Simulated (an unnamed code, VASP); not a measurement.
Given: the input of a run of VASP 6.6.1 on Sn.

File POSCAR:

```
Sn
1.0
    0.0000000000      3.2967577782      3.2967577782
    3.2967577782      0.0000000000      3.2967577782
    3.2967577782      3.2967577782      0.0000000000
Sn
2
Direct
    0.7500000000      0.7500000000      0.7500000000
    0.5000000000      0.5000000000      0.5000000000
```

The input INCAR.step1:

```
SYSTEM = Sn
ALGO = Normal ; EDIFF = 1E-5
ENCUT = 520 ; GGA = PE
ISIF = 2 ; ISMEAR = -1
LASPH = .True. ; LCHARG = .False.
LREAL = .False. ; LWAVE = .True.
NBANDS = 21 ; NELM = 80
PREC = Accurate ; SIGMA = 0.05
```

INCAR.step2

```
SYSTEM = Sn
ALGO = Normal ; EDIFF = 1E-7
ENCUT = 520 ; GGA = PE
HFSCREEN = 0.2079 ; ISIF = 2
ISMEAR = -1 ; ISTART = 1
LASPH = .True. ; LCHARG = .False.
LHFCALC = .True. ; LREAL = .False.
LWAVE = .False. ; NBANDS = 21
NELM = 80 ; PREC = Accurate
PRECFOCK = Normal ; SIGMA = 0.05
```

The input KPOINTS:

```
k-points
0
Gamma
  4 4 4
  0 0 0
```

Potentials or basis: VASP PAW PBE potentials, release 64 (Sn_d).

Launch:

```console
$ cat potpaw_PBE.64/Sn_d/POTCAR > POTCAR
$ cp INCAR.step1 INCAR
$ mpirun -np 1 vasp_std > vasp.out
$ cp INCAR.step2 INCAR
$ mpirun -np 1 vasp_std > vasp.out
```

Task: Set up the same calculation for the unnamed code. Potentials there: unnamed-code PAW.

Result: As run (the cutoff follows the program's own potentials):

The input input:

```
crystal:
  lattice:
    - [0.0, 3.2967577782, 3.2967577782]
    - [3.2967577782, 0.0, 3.2967577782]
    - [3.2967577782, 3.2967577782, 0.0]
  atoms:
    - { symbol: Sn, position: [0.75, 0.75, 0.75] }
    - { symbol: Sn, position: [0.5, 0.5, 0.5] }
hamiltonian:
  xc: hse06
  pseudopotentials: { kind: paw }
kpoints:
  mp_grid: { grid: [4, 4, 4] }
scf:
  occupations: { method: fermi_dirac, width: 0.05 }
output:
  forces: true
  stress: true
  eigenvalues: true
```

Both were run:

|  | VASP | unnamed code | unnamed code less VASP |
| --- | --- | --- | --- |
| gap on the k mesh at the Fermi level (eV) | none | none | - |
| pressure (GPa) | -0.3 | -0.2 | +0.04 |

A gap of «none» marks a metal or a gap that the smearing closes.

The k mesh is coarse, so the values compare programs but aren't converged.

How long it took:

|  | VASP | unnamed code |
| --- | --- | --- |
| wall time | not given | 14 s |
| run on | 1 core | 2 threads |
| processor | Intel Xeon Platinum 8259CL (Skylake/Cascade Lake) | AMD EPYC 7R13 (Zen 3) |
| GPUs | none | 1 NVIDIA H100 GPU |
| launch command | `mpirun -np 1 vasp_std > vasp.out` | not recorded |

Each time is that of a single run on a host shared with other jobs, which can slow it. A run may also have computed things that aren't shown. The unnamed code was a development build. These times show the scale of the cost.
